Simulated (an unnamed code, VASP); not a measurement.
# GaN in VASP and in the unnamed code

The input POSCAR:

```
GaN
1.0
    3.1890000000      0.0000000000      0.0000000000
   -1.5945000000      2.7617550100      0.0000000000
    0.0000000000      0.0000000000      5.1850000000
Ga N
2 2
Direct
    0.3333333300      0.6666666700      0.0000000000
    0.6666666700      0.3333333300      0.5000000000
    0.3333333300      0.6666666700      0.3770000000
    0.6666666700      0.3333333300      0.8770000000
```

INCAR.step1

```
SYSTEM = GaN
PREC = Accurate ; ENCUT = 520
EDIFF = 1E-5 ; ISMEAR = 0
SIGMA = 0.03 ; LREAL = .False.
LASPH = .True. ; NELM = 100
ALGO = Normal ; ISIF = 2
LWAVE = .True. ; LCHARG = .False.
NBANDS = 26 ; GGA = PE
KPAR = 2
```

Contents of INCAR.step2:

```
SYSTEM = GaN
PREC = Accurate ; ENCUT = 520
EDIFF = 1E-6 ; ISMEAR = 0
SIGMA = 0.03 ; LREAL = .False.
LASPH = .True. ; NELM = 100
ALGO = Normal ; ISIF = 2
LWAVE = .False. ; LCHARG = .False.
GGA = PE ; LHFCALC = .True.
HFSCREEN = 0.2079 ; PRECFOCK = Normal
NBANDS = 26 ; ISTART = 1
KPAR = 2
```

Contents of KPOINTS:

```
Automatic mesh
0
Gamma
  6 6 4
  0 0 0
```

Input for the unnamed code:

```yaml
crystal:
  lattice:
    - [3.189, 0.0, 0.0]
    - [-1.5945, 2.76175501, 0.0]
    - [0.0, 0.0, 5.185]
  atoms:
    - { symbol: Ga, position: [0.33333333, 0.66666667, 0.0] }
    - { symbol: Ga, position: [0.66666667, 0.33333333, 0.5] }
    - { symbol: "N", position: [0.33333333, 0.66666667, 0.377] }
    - { symbol: "N", position: [0.66666667, 0.33333333, 0.877] }
scf:
  occupations: { method: gaussian, width: 0.03 }
output:
  eigenstates: { kpoints: [[0, 0, 0], [0.01, 0, 0], [0.5, 0, 0], [0.5, 0.5, 0]] }
hamiltonian:
  xc: hse06
kpoints:
  mp_grid: { grid: [6, 6, 4] }
```

Alike in both runs: task single point; functional HSE06; k mesh 6 × 6 × 4; occupations gaussian, width 0.03 eV; no spin polarisation.

|  | VASP | unnamed code |
| --- | --- | --- |
| version | VASP 6.6.1 | unnamed code |
| potentials or method | VASP PAW PBE potentials, release 64 (Ga_d, N) | scalar-relativistic, plane waves, PAW |
| plane-wave cutoff (eV) | 520 | 420 |
| valence electrons in the cell | 36 | 36 |

VASP gave:

```
gap on the k mesh at the Fermi level (eV) : 3.19
least direct gap on the mesh (eV)         : 3.19
```

Q: What did the unnamed code give for the same quantities?

A: gap on the k mesh at the Fermi level (eV): 3.17; least direct gap on the mesh (eV): 3.17.

With one functional, cell and mesh, what is left measures potentials, basis and numerics.

Cost of the runs:

- unnamed code: 14 s of wall time on 8 threads of an Arm Neoverse V1, started by `dft run input.yaml --threads 8 --pin off --max-ram 20480MiB --backend cpu --events-out ev --progress --plain --runs-dir out`.

Each run was timed once on a shared host, so it is rough. A time includes anything else that the run computed. The unnamed code was a development build.
